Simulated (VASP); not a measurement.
Here is a VASP 6.6.1 calculation.

POSCAR

```
Si
1.0
   -3.3236145463      3.3236145463      3.3236145463
    3.3236145463     -3.3236145463      3.3236145463
    3.3236145463      3.3236145463     -3.3236145463
Si
8
Direct
    0.2026967597      0.1994875524      0.2046088590
    0.4998550578      0.0050853611      0.2997165687
    0.3006573898      0.5000000000      0.0020570415
   -0.0032092073      0.2954270865      0.4936175309
    0.7998974563      0.7966882490      0.8018095556
    0.4998550578      0.0050853611      0.7025158721
    0.7034566932      0.5000000000      0.0020570415
   -0.0032092073      0.6982263899      0.4936175309
```

INCAR.step1

```
SYSTEM = Si
ALGO = Normal
EDIFF = 1E-4
ENCUT = 520
GGA = PE
ISMEAR = 0
KPAR = 4
LASPH = .TRUE.
LCHARG = .FALSE.
LREAL = .FALSE.
LWAVE = .TRUE.
NBANDS = 26
NELM = 60
PREC = Accurate
SIGMA = 0.15
```

File INCAR.step2:

```
SYSTEM = Si
ALGO = Normal
EDIFF = 1E-6
ENCUT = 520
ISIF = 2
ISMEAR = 0
ISTART = 1
KPAR = 4
LASPH = .TRUE.
LCHARG = .TRUE.
LMIXTAU = .TRUE.
LREAL = .FALSE.
LVHAR = .TRUE.
LWAVE = .FALSE.
METAGGA = R2SCAN
NBANDS = 26
NELM = 60
PREC = Accurate
SIGMA = 0.15
```

The input KPOINTS:

```
k-points
0
G
  8 8 8
  0 0 0
```

Potentials or basis: VASP PAW PBE potentials, release 64 (Si).

Launch:

```console
$ cat potpaw_PBE.64/Si/POTCAR > POTCAR
$ cp INCAR.step1 INCAR
$ mpirun -np 4 vasp_std > vasp.out
$ cp INCAR.step2 INCAR
$ mpirun -np 4 vasp_std > vasp.out
```

Q: Estimate the band gap on the k mesh.

A: Zero (filled and empty bands touch).

Q: Estimate the largest force.

A: 0.510 eV/Å.

Q: Estimate the pressure.

A: -0.1 GPa.

Forces in eV/Å, atoms in the order of the input:
```
Si   0.005 -0.364  0.204
Si  -0.346  0.246 -0.203
Si   0.006 -0.208 -0.003
Si   0.338  0.324  0.000
Si  -0.005 -0.332  0.209
Si  -0.341  0.201 -0.210
Si  -0.007 -0.239  0.002
Si   0.350  0.372  0.000
```

Caveat: the cell differs from its parent crystal (atoms displaced along a vibrational mode); semilocal functionals underestimate gaps, and a narrow one can read as zero; the PAW data sets were made with another functional, which shifts forces and pressure a little.

Time and hardware: the r2SCAN single point behind this (8 atoms in its input) needed 17 min of wall time on 4 MPI ranks of virtual AMD Turin. The host was shared with other jobs.
